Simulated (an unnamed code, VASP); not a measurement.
# One calculation of Al2Cu, two programs

```
Al Cu
1.0
     0.00000    0.00000    4.61983
    -2.87354    2.87354    2.30991
    -2.87354   -2.87354    2.30991
Al Cu
4 2
Direct
  0.15810 0.50000 0.18380
  0.34190 0.81620 0.50000
  0.84190 0.50000 0.81620
  0.65810 0.18380 0.50000
  0.25000 0.00000 0.00000
  0.75000 0.00000 0.00000
```

Alike in both runs: task single point; functional PBE; k mesh 10 × 10 × 10; occupations gaussian, width 0.05 eV; no spin polarisation.

```csv
,VASP,unnamed code
version,VASP 6.6.1,unnamed code
potentials or method,"VASP PAW PBE potentials, release 64 (Al, Cu)","scalar-relativistic, plane waves, PAW"
plane-wave cutoff (eV),520,500
valence electrons in the cell,34,50
```

|  | VASP | unnamed code | unnamed code less VASP |
| --- | --- | --- | --- |
| gap on the k mesh at the Fermi level (eV) | none | none | - |
| pressure (GPa) | 22.8 | 22.7 | -0.06 |
| traceless stress, the component that is largest in VASP (GPa) | 0.38 | 0.29 | -0.095 |
| rms of the force components (eV/Å) | 0.043 | 0.042 | -0.0012 |

Atom by atom the forces differ by 0.001 eV/Å (rms over components). A gap of «none» marks a metal or a gap that the smearing closes. VASP's potentials hold 34 valence electrons a cell and the unnamed code's 50, so a difference there can come from the potentials and not from the codes.

Run times:

|  | VASP | unnamed code |
| --- | --- | --- |
| wall time | not given | 68 s |
| run on | 1 core | 2 threads |
| processor | Intel Xeon 6975P-C (Granite Rapids) | Arm Neoverse N1 |
| launch command | `mpirun -np 1 vasp_std > vasp.out` | `dft run input.yaml --threads 2 --pin off --max-ram 4096MiB --backend cpu --events-out ev --progress --plain --runs-dir out` |

Each time is that of a single run on a shared host, so it is rough. A run may also have computed things that aren't shown. The unnamed code was a development build. These times show the scale of the cost.
